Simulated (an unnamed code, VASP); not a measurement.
# Two plane-wave programs on ZrTeSe

File INCAR:

```
PREC = Accurate
ENCUT = 520
EDIFF = 1E-6
ISMEAR = -1
SIGMA = 0.02
LREAL = F
LASPH = T
NELM = 80
ALGO = Normal
ISIF = 2
LWAVE = F
LCHARG = F
LDIPOL = T
IDIPOL = 3
DIPOL = 0.5 0.5 0.290
GGA = CA
NBANDS = 19
```

Contents of KPOINTS:

```
Automatic mesh
0
Gamma
  12 12 1
```

POSCAR

```
ZrTeSe
1.0
    3.9220401623      0.0000000000      0.0000000000
   -1.9610200811      3.3965864153      0.0000000000
    0.0000000000      0.0000000000     31.0863133048
Zr Se Te
1 1 1
Direct
    0.0000000000      0.0000000000      0.2937718233
    0.3333333333      0.6666666667      0.3404670548
    0.6666666667      0.3333333333      0.2343105616
```

Input for the unnamed code:

```yaml
crystal:
  lattice:
    - [3.9220401623, 0.0, 0.0]
    - [-1.9610200811, 3.3965864153, 0.0]
    - [0.0, 0.0, 31.0863133048]
  atoms:
    - { symbol: Zr, position: [0.0, 0.0, 0.2937718233] }
    - { symbol: Se, position: [0.3333333333, 0.6666666667, 0.3404670548] }
    - { symbol: Te, position: [0.6666666667, 0.3333333333, 0.2343105616] }
  periodic: [true, true, false]
kpoints:
  mp_grid: { grid: [12, 12, 1] }
  band_path:
    path: [[0.0, 0.0, 0.0], [0.5, 0.0, 0.0], [0.3333333333, 0.3333333333, 0.0]]
    npoints: 1
hamiltonian:
  xc: lda
scf:
  occupations: { method: fermi_dirac, width: 0.02 }
  n_extra_bands: 4
output:
  forces: true
  stress: true
  eigenvalues: true
```

Alike in both runs: task single point; functional LDA; k mesh 12 × 12 × 1; occupations fermi-dirac, width 0.02 eV; no spin polarisation.

|  | VASP | unnamed code |
| --- | --- | --- |
| version | VASP 6.6.1 | unnamed code |
| potentials or method | VASP PAW LDA potentials, release 64 (Zr_sv, Se, Te) | plane waves, PAW |
| plane-wave cutoff (eV) | 520 | 420 |
| valence electrons in the cell | 24 | 44 |

|  | VASP | unnamed code | unnamed code less VASP |
| --- | --- | --- | --- |
| rms of the force components (eV/Å) | 0.170 | 0.184 | +0.0138 |

LDA's correlation is that of Perdew and Zunger in VASP and of Perdew and Wang (1992) in the unnamed code. Atom by atom the forces differ by 0.016 eV/Å (rms over components). VASP's potentials hold 24 valence electrons a cell and the unnamed code's 44, so a difference there can come from the potentials and not from the codes.

Spin-orbit coupling is off throughout.

How long it took:

- unnamed code: 8.9 s of wall time on 2 threads of an AMD EPYC 7R13 (Zen 3), started by `dft run input.yaml --threads 2 --pin off --max-ram 29491MiB --backend cpu --events-out ev --progress --plain --runs-dir out`.

Each run was timed once on a shared host, so it is rough. A time includes anything else that the run computed. The unnamed code was a development build.
